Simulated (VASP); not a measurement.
# Rb (Fd-3m) in VASP: notebook

The runs below take Rb through single point, relaxation of cell and atoms, with revPBE.

All numbers are computed with VASP 6.6.1; they aren't measurements. Logs are shortened: lines on timing, memory, paths and dates and some standing lists are left out, and cuts for length are marked.

### Step 1. The cell of the first run

It takes space group Fd-3m (No. 227, cubic). The conventional cell has a = 11.194 Å, b = 11.194 Å, c = 11.194 Å, α = 90.00°, β = 90.00°, γ = 90.00°.

This isn't the form of Rb at room conditions, which is bcc.

### Step 2. Single point, revPBE (175.34 Å³/atom)

File INCAR:

```
SYSTEM = Rb
PREC = Accurate
ENCUT = 520
EDIFF = 1E-6
ISMEAR = -1
SIGMA = 0.1
LREAL = .False.
LASPH = .True.
NELM = 60
ALGO = Normal
ISIF = 2
LWAVE = .False.
LCHARG = .False.
GGA = RE
NBANDS = 16
```

File KPOINTS:

```
regular mesh
0
Gamma
  6 6 6
  0 0 0
```

File POSCAR:

```
Rb
1.0
    0.0000000000      5.5970729174      5.5970729174
    5.5970729174      0.0000000000      5.5970729174
    5.5970729174      5.5970729174      0.0000000000
Rb
2
Direct
    0.1250000000      0.1250000000      0.1250000000
    0.8750000000      0.8750000000      0.8750000000
```

Potentials or basis: VASP PAW PBE potentials, release 64 (Rb_sv).

Launch:

```bash
> cat potpaw_PBE.64/Rb_sv/POTCAR > POTCAR
> mpirun -np 1 vasp_std > vasp.out
```

OUTCAR:

```text
SYSTEM = Rb
   PREC = Accurate
   ENCUT = 520
   EDIFF = 1E-6
   ISMEAR = -1
   LREAL = .False.
   LASPH = .True.
   NELM = 60
   ISIF = 2
   GGA = RE

 ion  position               nearest neighbor table
   1  0.125  0.125  0.125-   2 4.85   2 4.85   2 4.85   2 4.85
   2  0.875  0.875  0.875-   1 4.85   1 4.85   1 4.85   1 4.85

  LATTYP: Found a face centered cubic cell.
 ALAT       =    11.1941458348

  Lattice vectors:

 A1 = (   0.0000000000,   5.5970729174,   5.5970729174)
 A2 = (   5.5970729174,   0.0000000000,   5.5970729174)
 A3 = (   5.5970729174,   5.5970729174,   0.0000000000)

Analysis of symmetry for initial positions (statically):
=====================================================================
 Subroutine PRICEL returns:
 Original cell was already a primitive cell.

 Routine SETGRP: Setting up the symmetry group for a
 face centered cubic supercell.

 Subroutine GETGRP returns: Found 48 space group operations
 (whereof 12 operations were pure point group operations)
 out of a pool of 48 trial point group operations.

The static configuration has the point symmetry D_3d.
 The point group associated with its full space group is O_h .

Analysis of symmetry for dynamics (positions and initial velocities):
=====================================================================
 Subroutine PRICEL returns:
 Original cell was already a primitive cell.

 Routine SETGRP: Setting up the symmetry group for a
 face centered cubic supercell.

 Subroutine GETGRP returns: Found 48 space group operations
 (whereof 12 operations were pure point group operations)
 out of a pool of 48 trial point group operations.

The dynamic configuration has the point symmetry D_3d.
 The point group associated with its full space group is O_h .

 Subroutine INISYM returns: Found 48 space group operations
 (whereof 12 operations are pure point group operations),
 and found     1 'primitive' translations

----------------------------------------------------------------------------------------

                                     Primitive cell

  volume of cell :     350.6815

  direct lattice vectors                    reciprocal lattice vectors
     0.000000000  5.597072917  5.597072917    -0.089332408  0.089332408  0.089332408
     5.597072917  0.000000000  5.597072917     0.089332408 -0.089332408  0.089332408
     5.597072917  5.597072917  0.000000000     0.089332408  0.089332408 -0.089332408

  length of vectors
     7.915456429  7.915456429  7.915456429     0.154728269  0.154728269  0.154728269

  position of ions in fractional coordinates (direct lattice)
     0.125000000  0.125000000  0.125000000
     0.875000000  0.875000000  0.875000000

  ion indices of the primitive-cell ions
   primitive index   ion index
                 1           1
                 2           2

----------------------------------------------------------------------------------------

 KPOINTS: regular mesh

Automatic generation of k-mesh.
 Grid dimensions read from file:
 generate k-points for:    6    6    6

 Generating k-lattice:

  Cartesian coordinates                     Fractional coordinates (reciprocal lattice)
    -0.014888735  0.014888735  0.014888735     0.166666667  0.000000000  0.000000000
     0.014888735 -0.014888735  0.014888735     0.000000000  0.166666667  0.000000000
     0.014888735  0.014888735 -0.014888735     0.000000000  0.000000000  0.166666667

  Length of vectors
     0.025788045  0.025788045  0.025788045

  Shift w.r.t. Gamma in fractional coordinates (k-lattice)
     0.000000000  0.000000000  0.000000000

 Subroutine IBZKPT returns following result:
 ===========================================

 Found     16 irreducible k-points:

 Following reciprocal coordinates:
            Coordinates               Weight
  0.000000  0.000000  0.000000      1.000000
  0.166667  0.000000  0.000000      8.000000
  0.333333  0.000000  0.000000      8.000000
  0.500000  0.000000  0.000000      4.000000
  0.166667  0.166667  0.000000      6.000000
  0.333333  0.166667  0.000000     24.000000
[... 8 lines left out ...]
 -0.333333  0.333333  0.166667     24.000000
 -0.333333  0.500000  0.166667     12.000000
   k-points           NKPTS =     16   k-points in BZ     NKDIM =     16   number of bands    NBANDS=     16
   number of dos      NEDOS =    301   number of ions     NIONS =      2
   total plane-waves  NPLWV = 216000
   dimension x,y,z NGX =    60 NGY =   60 NGZ =   60
   dimension x,y,z NGXF=   120 NGYF=  120 NGZF=  120
   ions per type =               2
   NGX,Y,Z   is equivalent  to a cutoff of  12.60, 12.60, 12.60 a.u.
   NGXF,Y,Z  is equivalent  to a cutoff of  25.20, 25.20, 25.20 a.u.
 SYSTEM =  Rb
   PREC   = accura    normal or accurate (medium, high low for compatibility)
   ISTART =      0    job   : 0-new  1-cont  2-samecut
   ICHARG =      2    charge: 1-file 2-atom 10-const
   ISPIN  =      1    spin polarized calculation?
   LNONCOLLINEAR =      F non collinear calculations
   LSORBIT =      F    spin-orbit coupling
   LASPH  =      T    aspherical Exc in radial PAW
   ENCUT  =  520.0 eV  38.22 Ry    6.18 a.u.  14.72 14.72 14.72*2*pi/ulx,y,z
   NELM   =     60;   NELMIN=  2; NELMDL= -5     # of ELM steps
   EDIFF  = 0.1E-05   stopping-criterion for ELM
   LREAL  =      F    real-space projection
   EDIFFG = 0.1E-04   stopping-criterion for IOM
   NSW    =      0    number of steps for IOM
   IBRION =     -1    ionic relax: 0-MD 1-quasi-New 2-CG
   NFREE  =      0    steps in history (QN), initial steepest desc. (CG)
   ISIF   =      2    stress and relaxation
   ISYM   =      2    0-nonsym 1-usesym 2-fastsym
   POTIM  = 0.5000    time-step for ionic-motion
   TEBEG  =    0.0;   TEEND  =   0.0 temperature during run
   PSTRESS=    0.0 pullay stress
   NELECT =      18.0000    total number of electrons
   NUPDOWN=      -1.0000    fix difference up-down
   EMIN   =  10.00;   EMAX   =-10.00  energy-range for DOS
   EFERMI =   0.00;   METHOD = LEGACY
   ISMEAR =    -1;   SIGMA  =   0.10  broadening in eV -4-tet -1-fermi 0-gaus
   EFERMI_NEDOS =   21; number of points for ismear=-14 and -15
   IALGO  =     38    algorithm
   IMIX   =      4    mixing-type and parameters
     AMIX     =   0.40;   BMIX     =  1.00
     AMIX_MAG =   1.60;   BMIX_MAG =  1.00
  volume/ion in A,a.u.               =     175.34      1183.26
  Fermi-wavevector in a.u.,A,eV,Ry     =   0.608408  1.149724  5.036332  0.370160
  Thomas-Fermi vector in A             =   1.663226
   LORBIT       =      0    0 simple, 1 ext, 2 COOP (PROOUT), +10 PAW based schemes
   GGA     = RE    functional components
   LHFCALC =     F    Hartree Fock is set to
   AEXX    =    0.0000 exact exchange contribution
   IVDW    =     0    specifies the selected vdW correction
   LEPSILON=     F    determine dielectric tensor
   LRPA    =     F    only Hartree local field effects (RPA)
 non-spin polarized calculation
  energy-cutoff  :      520.00
  volume of cell :      350.68
 maximum number of plane-waves:      9468
   NGX = 29   NGY = 29   NGZ = 29

 number of electron      18.0000000 magnetization

 Free energy of the ion-electron system (eV)
  ---------------------------------------------------
  ext. energy  EPLUGINS =         0.00000000
  ---------------------------------------------------
  free energy    TOTEN  =        -1.18231965 eV

  energy without entropy =       -1.12321874  energy(sigma->0) =       -1.15276919

 E-fermi :  -0.9244     XC(G=0):  -3.8958

 val. band max:       -1.1552489345   @ k =  -0.3333   0.3333   0.1667
 cond. band min:      -0.9238600708   @ k =   0.5000   0.5000   0.0000
 fundamental gap:      0.2313888637
 Fermi energy:        -0.9244005545

 k-point     1 :       0.0000    0.0000    0.0000
  band No.  band energies     occupation
      1     -30.3302      2.00000
      2     -30.3259      2.00000
      3     -14.4292      2.00000
      4     -14.4292      2.00000
      5     -14.4292      2.00000
      6     -14.3922      2.00000
[... 8 lines left out ...]
     15       1.2258      0.00000
     16       1.2946      0.00000

 k-point     2 :       0.1667    0.0000    0.0000
  band No.  band energies     occupation
      1     -30.3300      2.00000
      2     -30.3261      2.00000
      3     -14.4301      2.00000
      4     -14.4301      2.00000
      5     -14.4287      2.00000
      6     -14.3928      2.00000
[... 8 lines left out ...]
     15       1.2146      0.00000
     16       1.3765      0.00000

 k-point     3 :       0.3333    0.0000    0.0000
  band No.  band energies     occupation
      1     -30.3295      2.00000
      2     -30.3266      2.00000
      3     -14.4318      2.00000
      4     -14.4318      2.00000
      5     -14.4276      2.00000
      6     -14.3942      2.00000
[... 8 lines left out ...]
     15       1.0698      0.00000
     16       1.6577      0.00000

 k-point     4 :       0.5000    0.0000    0.0000
  band No.  band energies     occupation
      1     -30.3292      2.00000
      2     -30.3270      2.00000
      3     -14.4326      2.00000
      4     -14.4326      2.00000
      5     -14.4271      2.00000
      6     -14.3949      2.00000
[... 8 lines left out ...]
     15       0.9920      0.00000
     16       1.8377      0.00000

 k-point     5 :       0.1667    0.1667    0.0000
  band No.  band energies     occupation
      1     -30.3299      2.00000
      2     -30.3262      2.00000
      3     -14.4311      2.00000
      4     -14.4311      2.00000
      5     -14.4268      2.00000
      6     -14.3947      2.00000
[... 8 lines left out ...]
     15       1.4079      0.00000
     16       1.5124      0.00000

 k-point     6 :       0.3333    0.1667    0.0000
  band No.  band energies     occupation
      1     -30.3295      2.00000
      2     -30.3266      2.00000
      3     -14.4331      2.00000
      4     -14.4328      2.00000
      5     -14.4244      2.00000
      6     -14.3973      2.00000
[... 8 lines left out ...]
     15       1.3902      0.00000
     16       1.5955      0.00000

 k-point     7 :       0.5000    0.1667    0.0000
  band No.  band energies     occupation
      1     -30.3290      2.00000
      2     -30.3271      2.00000
      3     -14.4348      2.00000
      4     -14.4335      2.00000
      5     -14.4227      2.00000
      6     -14.3991      2.00000
[... 8 lines left out ...]
     15       1.3906      0.00000
     16       1.7835      0.00000

 k-point     8 :      -0.3333    0.1667    0.0000
  band No.  band energies     occupation
      1     -30.3292      2.00000
      2     -30.3270      2.00000
      3     -14.4348      2.00000
      4     -14.4326      2.00000
      5     -14.4237      2.00000
      6     -14.3981      2.00000
[... 8 lines left out ...]
     15       1.4034      0.00000
     16       1.6436      0.00000

 k-point     9 :      -0.1667    0.1667    0.0000
  band No.  band energies     occupation
      1     -30.3297      2.00000
      2     -30.3264      2.00000
      3     -14.4328      2.00000
      4     -14.4309      2.00000
      5     -14.4265      2.00000
      6     -14.3951      2.00000
[... 8 lines left out ...]
     15       1.3342      0.00000
     16       1.3753      0.00000

 k-point    10 :       0.3333    0.3333    0.0000
  band No.  band energies     occupation
      1     -30.3292      2.00000
      2     -30.3270      2.00000
      3     -14.4345      2.00000
      4     -14.4345      2.00000
      5     -14.4202      2.00000
      6     -14.4017      2.00000
[... 8 lines left out ...]
     15       1.7421      0.00000
     16       1.8069      0.00000

 k-point    11 :       0.5000    0.3333    0.0000
  band No.  band energies     occupation
      1     -30.3286      2.00000
      2     -30.3275      2.00000
      3     -14.4360      2.00000
      4     -14.4353      2.00000
      5     -14.4163      2.00000
      6     -14.4056      2.00000
[... 8 lines left out ...]
     15       1.6553      0.00000
     16       1.8788      0.00000

 k-point    12 :      -0.3333    0.3333    0.0000
  band No.  band energies     occupation
      1     -30.3286      2.00000
      2     -30.3275      2.00000
      3     -14.4366      2.00000
      4     -14.4344      2.00000
      5     -14.4177      2.00000
      6     -14.4042      2.00000
[... 8 lines left out ...]
     15       1.4512      0.00000
     16       1.8141      0.00000

 k-point    13 :       0.5000    0.5000    0.0000
  band No.  band energies     occupation
      1     -30.3281      2.00000
      2     -30.3281      2.00000
      3     -14.4361      2.00000
      4     -14.4361      2.00000
      5     -14.4110      2.00000
      6     -14.4110      2.00000
[... 8 lines left out ...]
     15       1.9109      0.00000
     16       1.9109      0.00000

 k-point    14 :       0.5000    0.3333    0.1667
  band No.  band energies     occupation
      1     -30.3290      2.00000
      2     -30.3271      2.00000
      3     -14.4354      2.00000
      4     -14.4340      2.00000
      5     -14.4203      2.00000
      6     -14.4015      2.00000
[... 8 lines left out ...]
     15       1.3159      0.00000
     16       1.7308      0.00000

 k-point    15 :      -0.3333    0.3333    0.1667
  band No.  band energies     occupation
      1     -30.3286      2.00000
      2     -30.3275      2.00000
      3     -14.4363      2.00000
      4     -14.4347      2.00000
      5     -14.4175      2.00000
      6     -14.4043      2.00000
[... 8 lines left out ...]
     15       1.4426      0.00000
     16       1.6877      0.00000

 k-point    16 :      -0.3333    0.5000    0.1667
  band No.  band energies     occupation
      1     -30.3281      2.00000
      2     -30.3281      2.00000
      3     -14.4361      2.00000
      4     -14.4361      2.00000
      5     -14.4109      2.00000
      6     -14.4109      2.00000
[... 8 lines left out ...]
     15       1.6421      0.00000
     16       1.6421      0.00000

------------------------ aborting loop because EDIFF is reached ----------------------------------------

  FORCE on cell =-STRESS in cart. coord.  units (eV):
  Direction    XX          YY          ZZ          XY          YZ          ZX
  --------------------------------------------------------------------------------------
  -------------------------------------------------------------------------------------
  Total       -0.1564648     -0.1564648     -0.1564648      0.0000000     -0.0000000     -0.0000000
  in kB       -0.7148492     -0.7148492     -0.7148492      0.0000000     -0.0000000     -0.0000000
  external PRESSURE =      -0.7148492 kB  Pullay stress =       0.0000000 kB

 VOLUME and BASIS-vectors are now :
 -----------------------------------------------------------------------------
  energy-cutoff  :      520.00
  volume of cell :      350.68
      direct lattice vectors                 reciprocal lattice vectors
     0.000000000  5.597072917  5.597072917    -0.089332408  0.089332408  0.089332408
     5.597072917  0.000000000  5.597072917     0.089332408 -0.089332408  0.089332408
     5.597072917  5.597072917  0.000000000     0.089332408  0.089332408 -0.089332408

 POSITION                                       TOTAL-FORCE (eV/Angst)
 -----------------------------------------------------------------------------------
      1.39927      1.39927      1.39927        -0.000000     -0.000000     -0.000000
      9.79488      9.79488      9.79488         0.000000      0.000000      0.000000
 -----------------------------------------------------------------------------------
    total drift:                               -0.000000      0.000000     -0.000000

  FREE ENERGIE OF THE ION-ELECTRON SYSTEM (eV)
  ---------------------------------------------------
  free  energy   TOTEN  =        -1.1823196478 eV

  energy  without entropy=       -1.1232187419  energy(sigma->0) =       -1.15276919
```

Wall time 3.9 min (1 thread of Oxide Virtual Turin-like, shared host); peak memory 0.44 GiB.

Results:

| Quantity | Value |
| --- | --- |
| Free energy | -1.1823 eV |
| Pressure | -0.1 GPa |
| Band gap on the k mesh | zero (bands 9 and 10 overlap by 0.06 eV) |

Caveat: the PAW data sets were made with another functional, which shifts forces and pressure a little.

### Step 3. Relaxation of cell and atoms, revPBE

This run uses another cell than the first one, of 117.59 Å³/atom.

File INCAR:

```
SYSTEM = Rb
PREC = Accurate
ENCUT = 600
EDIFF = 1E-6
ISMEAR = -1
SIGMA = 0.1
LREAL = .False.
LASPH = .True.
NELM = 60
ALGO = Normal
ISIF = 3
LWAVE = .False.
LCHARG = .False.
GGA = RE
IBRION = 2
NSW = 80
EDIFFG = -0.01
```

File KPOINTS:

```
Automatic mesh
0
Gamma
  6 6 6
  0 0 0
```

File POSCAR:

```
Rb
1.0
    0.0000000000      4.8991917204      4.8991917204
    4.8991917204      0.0000000000      4.8991917204
    4.8991917204      4.8991917204      0.0000000000
Rb
2
Direct
    0.1250000000      0.1250000000      0.1250000000
    0.8750000000      0.8750000000      0.8750000000
```

Potentials or basis: VASP PAW PBE potentials, release 64 (Rb_sv).

Launch:

```bash
> cat potpaw_PBE.64/Rb_sv/POTCAR > POTCAR
> mpirun -np 1 vasp_std > vasp.out
```

Wall time 8.4 min (1 thread of Oxide Virtual Turin-like, shared host); peak memory 0.43 GiB.

It converged, with:

* Free energy: -1.1908 eV
* Relaxed volume: 157.66 Å³/atom
* Relaxed cell: a = 7.640 Å, b = 7.640 Å, c = 7.640 Å, α = 60.00°, β = 60.00°, γ = 60.00°
* Space group after relaxing (to 0.1 Å): Fd-3m (No. 227)
* Energy gained by relaxing: 34.5 meV/atom
* Ionic steps: 5
* Pressure after relaxing: 0.0 GPa
* Band gap on the k mesh: zero (bands 9 and 10 overlap by 0.08 eV)

The path:
```
step  energy change (eV)  largest force (eV/Å)  pressure (GPa)  volume (Å³)
   1              0.0000                0.0000            0.35       235.18
   2             -0.0179                0.0000            0.28       244.14
   3             -0.0541                0.0000            0.14       272.36
   4             -0.0653                0.0000           -0.05       335.17
   5             -0.0690                0.0000           -0.01       315.32
```

Final structure:
```
Rb
1.0
     0.00000    5.40226    5.40226
     5.40226    0.00000    5.40226
     5.40226    5.40226    0.00000
Rb
2
Direct
  0.12500 0.12500 0.12500
  0.87500 0.87500 0.87500
```

Levels at points of the mesh, in eV from the Fermi level:
```csv
k point,band 7,band 8,band 9,band 10,band 11,band 12
"(0.00, 0.00, 0.00)",-13.46,-13.46,-1.37,1.95,1.95,1.95
"(0.50, 0.00, 0.00)",-13.45,-13.45,-0.55,0.02,1.77,1.77
"(0.50, 0.50, 0.00)",-13.45,-13.45,0.01,0.01,1.14,1.14
```

Caveat: the volume moved by over 15 % at a fixed basis, so the end points are rough; the PAW data sets were made with another functional, which shifts forces and pressure a little.

### Step 4. Single point, revPBE

This run uses another cell than the first one, of 156.55 Å³/atom.

File INCAR:

```
SYSTEM = Rb
ALGO = Normal ; EDIFF = 1E-6
ENCUT = 520 ; GGA = RE
ISIF = 2 ; ISMEAR = -1
LASPH = .True. ; LCHARG = .False.
LREAL = .False. ; LWAVE = .False.
NBANDS = 16 ; NELM = 80
PREC = Accurate ; SIGMA = 0.1
```

File KPOINTS:

```
k-points
0
Gamma
  9 9 9
  0 0 0
```

File POSCAR:

```
Rb
1.0
    0.0000000000      5.3895804286      5.3895804286
    5.3895804286      0.0000000000      5.3895804286
    5.3895804286      5.3895804286      0.0000000000
Rb
2
Direct
    0.1250000000      0.1250000000      0.1250000000
    0.8750000000      0.8750000000      0.8750000000
```

Launch:

```bash
> cat potpaw_PBE.64/Rb_sv/POTCAR > POTCAR
> mpirun -np 1 vasp_std > vasp.out
```

It took 6.4 min on 1 thread of Oxide Virtual Turin-like, shared host; peak memory 0.5 GiB.

It converged, with:

```
Free energy : -1.1920 eV
Pressure    : 0.0 GPa
```

Levels at points of the mesh, in eV from the Fermi level:
```
           k point  band 7  band 8  band 9  band 10  band 11  band 12
(0.00, 0.00, 0.00)  -13.46  -13.46   -1.37     1.96     1.96     1.96
```

Caveat: the PAW data sets were made with another functional, which shifts forces and pressure a little.

### Step 5. Summary

```csv
task,cell,k mesh,cutoff (eV),gap on the mesh (eV),pressure (GPa)
single point,"a = 7.915 Å, angles 60.0°, 2 atoms",6 × 6 × 6,520,none,-0.1
relaxation of cell and atoms,"relaxed from a = 6.929 Å, angles 60.0°, 2 atoms",6 × 6 × 6,600,none,0.0
single point,"a = 7.622 Å, angles 60.0°, 2 atoms",9 × 9 × 9,520,-,0.0
```

Alike in all rows: level revPBE; potentials or basis VASP PAW PBE potentials, release 64 (Rb_sv); no spin polarisation; smearing fermi-dirac 0.1 eV.

Caveats: the PAW data sets were made with another functional, which shifts forces and pressure a little; the volume moved by over 15 % at a fixed basis, so the end points are rough (at least some runs).

Total energies depend on the potentials used, so only differences within one code and one set of settings carry meaning.

The gap in the log of VASP goes by the Fermi energy; the results here count the filled bands.